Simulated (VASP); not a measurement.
# Ru (P6_3/mmc) in VASP: elastic constants with LDA

Aim: the elastic constants of Ru with LDA.

Everything below comes from runs of VASP 6.6.1. Logs are shortened: lines on timing, memory, paths and dates and some standing lists are left out, and cuts for length are marked.

### 1 The cell of the first run

Symmetry: P6_3/mmc, No. 194, hexagonal system. Conventional cell: a = 2.671 Å, b = 2.671 Å, c = 4.216 Å, α = 90.00°, β = 90.00°, γ = 120.00°. Ru (site symmetry -6m2) has 12 Ru at 2.61 to 2.67 Å within 3.4 Å.

### 2 Elastic constants, LDA

Contents of INCAR:

```
  PREC = Accurate
  ENCUT = 500
  EDIFF = 1E-8
  ISMEAR = -1
  SIGMA = 0.1
  LREAL = False
  LASPH = True
  NELM = 120
  ALGO = Normal
  ISIF = 3
  LWAVE = False
  LCHARG = False
  IBRION = 6
  NFREE = 2
  POTIM = 0.015
  NSW = 1
  GGA_COMPAT = False
  KPAR = 4
```

Contents of KPOINTS:

```
regular mesh
0
Gamma
  20 20 12
```

Contents of POSCAR:

```
Ru
1.0
    2.6710136988      0.0000000000      0.0000000000
   -1.3355068494      2.3131657170      0.0000000000
    0.0000000000      0.0000000000      4.2158186891
Ru
2
Direct
    0.3333333333      0.6666666667      0.2500000000
    0.6666666667      0.3333333333      0.7500000000
```

Potentials or basis: VASP PAW LDA potentials, release 64 (Ru_pv).

Run with:

```
cat potpaw_LDA.64/Ru_pv/POTCAR > POTCAR
mpirun -np 4 vasp_std > vasp.out
```

OUTCAR:

```text
PREC = Accurate
   ENCUT = 500
   EDIFF = 1E-8
   ISMEAR = -1
   LREAL = False
   LASPH = True
   NELM = 120
   ISIF = 3
   IBRION = 6
   NFREE = 2
   POTIM = 0.015
   NSW = 1

 ion  position               nearest neighbor table
   1  0.333  0.667  0.250-   2 2.61   2 2.61   2 2.61   2 2.61   2 2.61   2 2.61
   2  0.667  0.333  0.750-   1 2.61   1 2.61   1 2.61   1 2.61   1 2.61   1 2.61

  LATTYP: Found a hexagonal cell.
 ALAT       =     2.6710136988
 C/A-ratio  =     1.5783590668

  Lattice vectors:

 A1 = (   2.6710136988,   0.0000000000,   0.0000000000)
 A2 = (  -1.3355068494,   2.3131657170,   0.0000000000)
 A3 = (   0.0000000000,   0.0000000000,   4.2158186891)

Analysis of symmetry for initial positions (statically):
=====================================================================
 Subroutine PRICEL returns:
 Original cell was already a primitive cell.

 Routine SETGRP: Setting up the symmetry group for a
 hexagonal supercell.

 Subroutine GETGRP returns: Found 24 space group operations
 (whereof 12 operations were pure point group operations)
 out of a pool of 24 trial point group operations.

The static configuration has the point symmetry D_3d.
 The point group associated with its full space group is D_6h.

Analysis of symmetry for dynamics (positions and initial velocities):
=====================================================================
 Subroutine PRICEL returns:
 Original cell was already a primitive cell.

 Routine SETGRP: Setting up the symmetry group for a
 hexagonal supercell.

 Subroutine GETGRP returns: Found 24 space group operations
 (whereof 12 operations were pure point group operations)
 out of a pool of 24 trial point group operations.

The dynamic configuration has the point symmetry D_3d.
[... 838 lines left out ...]
      6     -28.9996      2.00000
[... 10 lines left out ...]
     17      15.3133      0.00000
     18      22.9684      0.00000

 [... further k-points ...]

------------------------ aborting loop because EDIFF is reached ----------------------------------------

  FORCE on cell =-STRESS in cart. coord.  units (eV):
  Direction    XX          YY          ZZ          XY          YZ          ZX
  --------------------------------------------------------------------------------------
  -------------------------------------------------------------------------------------
  Total        0.4905488      0.4905488      0.5197503      0.0000000     -0.0000000      0.0000000
  in kB       30.1736627     30.1736627     31.9698440      0.0000000     -0.0000000      0.0000000
  external PRESSURE =      30.7723898 kB  Pullay stress =       0.0000000 kB
[... 17 lines left out ...]
  FREE ENERGIE OF THE ION-ELECTRON SYSTEM (eV)
  ---------------------------------------------------
  free  energy   TOTEN  =       -21.4128281668 eV

  energy  without entropy=      -21.3624752898  energy(sigma->0) =      -21.38765173

 INTERNAL STRAIN TENSORS FROM STRAINED CELLS
 ============================================

 INTERNAL STRAIN TENSOR FOR ION    1 for displacements in x,y,z  (eV/Angst):
          X           Y           Z          XY          YZ          ZX
  --------------------------------------------------------------------------------
  x     0.00000     0.00000    -0.00000    -2.98189    -0.00000    -0.00000
  y    -2.98334     2.98295    -0.00000    -0.00001     0.00013    -0.00011
  z     0.00000     0.00000     0.00000    -0.00000    -0.00345    -0.00000

 INTERNAL STRAIN TENSORS FROM DISPLACED ATOMS
 ============================================

 INTERNAL STRAIN TENSOR FOR ION    1 for displacements in x,y,z  (eV/Angst):
          X           Y           Z          XY          YZ          ZX
  --------------------------------------------------------------------------------
  x     0.00000     0.00000     0.00000    -2.98000     0.00000     0.00000
  y    -2.98000     2.98000     0.00000     0.00000     0.00000     0.00000
  z     0.00000    -0.00000    -0.00000     0.00000     0.00000     0.00000

 INTERNAL STRAIN TENSOR FOR ION    2 for displacements in x,y,z  (eV/Angst):
          X           Y           Z          XY          YZ          ZX
  --------------------------------------------------------------------------------
  x     0.00000     0.00000     0.00000     2.98000     0.00000     0.00000
  y     2.98000    -2.98000    -0.00000     0.00000     0.00000     0.00000
  z    -0.00000     0.00000     0.00000     0.00000    -0.00000    -0.00000

 Eigenvectors and eigenvalues of the dynamical matrix
 ----------------------------------------------------

   1 f  =    8.348604 THz    52.455823 2PiTHz  278.479438 cm-1    34.527034 meV
             X         Y         Z           dx          dy          dz
     -0.000000  1.542110  1.053955     0.000000    0.000000    0.707107
      1.335507  0.771055  3.161864    -0.000000    0.000000   -0.707107
[... 16 lines left out ...]
   5 f  =    0.000000 THz     0.000000 2PiTHz    0.000000 cm-1     0.000000 meV
             X         Y         Z           dx          dy          dz
     -0.000000  1.542110  1.053955     0.000000    0.000000    0.707107
      1.335507  0.771055  3.161864    -0.000000    0.000000    0.707107

   6 f/i=    0.000000 THz     0.000000 2PiTHz    0.000002 cm-1     0.000000 meV
             X         Y         Z           dx          dy          dz
     -0.000000  1.542110  1.053955    -0.707107    0.000000   -0.000000
      1.335507  0.771055  3.161864    -0.707107    0.000000    0.000000

--------------------------------------------------------------------------------------------------------

 ELASTIC MODULI CONTR FROM IONIC RELAXATION (kBar)
 Direction    XX          YY          ZZ          XY          YZ          ZX
 --------------------------------------------------------------------------------
 XX         -67.0642     67.0642      0.0000      0.0000     -0.0000     -0.0000
 YY          67.0642    -67.0642     -0.0000     -0.0000      0.0000      0.0000
 ZZ           0.0000     -0.0000     -0.0000     -0.0000      0.0000      0.0000
 XY           0.0000     -0.0000     -0.0000    -67.0642     -0.0000     -0.0000
 YZ          -0.0000      0.0000      0.0000     -0.0000     -0.0000     -0.0000
 ZX          -0.0000      0.0000      0.0000     -0.0000     -0.0000     -0.0000
 --------------------------------------------------------------------------------

 TOTAL ELASTIC MODULI (kBar)
 Direction    XX          YY          ZZ          XY          YZ          ZX
 --------------------------------------------------------------------------------
 XX        6769.8838   2238.8635   2098.5748     -0.0000     -0.0000     -0.0000
 YY        2238.8635   6769.8838   2098.5748     -0.0000      0.0000      0.0000
 ZZ        2098.5748   2098.5748   7615.0379     -0.0000     -0.0000      0.0000
 XY          -0.0000     -0.0000     -0.0000   2265.5101      0.0000     -0.0000
 YZ          -0.0000     -0.0000     -0.0000     -0.0000   2183.8129     -0.0000
 ZX          -0.0000      0.0000      0.0000     -0.0000     -0.0000   2183.8128
 --------------------------------------------------------------------------------
```

OSZICAR:

```text
N       E                     dE             d eps       ncg     rms          rms(c)
DAV:   1     0.280270164041E+03    0.28027E+03   -0.17723E+04 11088   0.169E+03
DAV:   2    -0.163209745593E+02   -0.29659E+03   -0.29086E+03 11760   0.492E+02
DAV:   3    -0.227921882305E+02   -0.64712E+01   -0.63223E+01 11612   0.787E+01
[... 193 lines left out ...]
DAV:   4    -0.214128430200E+02    0.15433E-03   -0.37415E-04 17458   0.253E-01    0.169E-02
DAV:   5    -0.214128304972E+02    0.12523E-04   -0.41852E-05 17840   0.733E-02    0.917E-03
DAV:   6    -0.214128282170E+02    0.22803E-05   -0.62725E-06 18212   0.304E-02    0.231E-03
DAV:   7    -0.214128281699E+02    0.47102E-07   -0.48075E-07 20058   0.835E-03    0.647E-04
DAV:   8    -0.214128281668E+02    0.31405E-08   -0.30748E-08 16802   0.158E-03
  17 F= -.21412828E+02 E0= -.21387652E+02  d E =-.503529E-01
```

Wall time 6.8 min (4 MPI ranks of Intel Xeon 6975P-C (Granite Rapids), shared host); peak memory 0.92 GiB.

What came out:

* Voigt bulk modulus: 381 GPa
* Highest phonon frequency at Γ: 278 cm⁻¹

Phonon frequencies in cm⁻¹ (negative: imaginary):
| q point | frequencies |
| --- | --- |
| (0.000, 0.000, 0.000) | 0 0 0 209 209 278 |

Elastic tensor in Voigt notation (GPa, in the Cartesian axes of the cell as first typed):
```
680 227 213   0   0   0
227 680 213   0   0   0
213 213 765   0   0   0
  0   0   0 218   0   0
  0   0   0   0 218   0
  0   0   0   0   0 227
```

Clamped-ion elastic tensor (GPa):
```
687 220 213   0   0   0
220 687 213   0   0   0
213 213 765   0   0   0
  0   0   0 218   0   0
  0   0   0   0 218   0
  0   0   0   0   0 233
```

On the elastic constants: the cell is under a pressure of 3.0 GPa, the mean of the first three numbers on OUTCAR's first "in kB" line. That line isn't among those quoted here. By convention, VASP's IBRION = 6 tables give the curvature of the energy in logarithmic strain, while the moduli and stability follow from the slopes of stress against strain. In a stressed cell the two differ by the pressure in the nine constants of the upper-left block (C11, C12, …, C33). So 3.0 GPa was added to those nine, and the others, such as C44, are unchanged. That makes C11 680 GPa in place of 677, and the Voigt bulk modulus 381 GPa in place of 378. The table in the OUTCAR excerpt is as VASP printed it.

Caveat: the cell is under stress, which shifts elastic constants.
